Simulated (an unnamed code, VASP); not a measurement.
SiS2: VASP beside the unnamed code

```
Si S
1.0
    -2.87469    4.91045    2.77435
     2.87469   -4.91045    2.77435
     2.87469    4.91045   -2.77435
Si S
2 4
Direct
  0.75000 0.75000 0.00000
  0.25000 0.25000 0.00000
  0.88475 0.79856 0.68331
  0.11525 0.20144 0.31669
  0.61525 0.29856 0.91382
  0.38475 0.70144 0.08618
```

Alike in both runs: task electric field gradients; functional r2SCAN; k mesh 8 × 8 × 8; occupations fermi-dirac, width 0.01 eV; no spin polarisation.

|  | VASP | unnamed code |
| --- | --- | --- |
| version | VASP 6.6.1 | unnamed code |
| potentials or method | VASP PAW PBE potentials, release 64 (Si, S) | plane-wave PAW, scalar-relativistic |
| plane-wave cutoff (eV) | 440 | 500 |
| valence electrons in the cell | 32 | 32 |

|  | VASP | unnamed code | unnamed code less VASP |
| --- | --- | --- | --- |
| gap on the k mesh at the Fermi level (eV) | 3.31 | 3.30 | -0.013 |
| pressure (GPa) | 0.0 | 0.2 | +0.22 |
| traceless stress, the component that is largest in VASP (GPa) | -0.16 | -0.14 | +0.024 |
| rms of the force components (eV/Å) | 0.001 | 0.023 | +0.0226 |
| size of Vzz on the site where it differs most (V/Å²) | 121.7 | 126.0 | +4.24 |

VASP's potentials were made for PBE, not for r2SCAN. Atom by atom the forces differ by 0.023 eV/Å (rms over components). The functional is the same, so the differences come from potentials, cutoffs and numerics.

Time and hardware:

|  | VASP | unnamed code |
| --- | --- | --- |
| wall time | not given | 51 s |
| run on | 1 core | 1 thread |
| processor | Intel Xeon Platinum 8488C (Sapphire Rapids) | Arm Neoverse V2 |
| launch command | `mpirun -np 1 vasp_std > vasp.out` | `dft run input.yaml --threads 1 --pin off --max-ram 3072MiB --backend cpu --events-out ev --progress --plain --runs-dir out` |

Each time is that of a single run on a shared host, so it is rough. A time includes anything else that the run computed. The unnamed code was a development build.
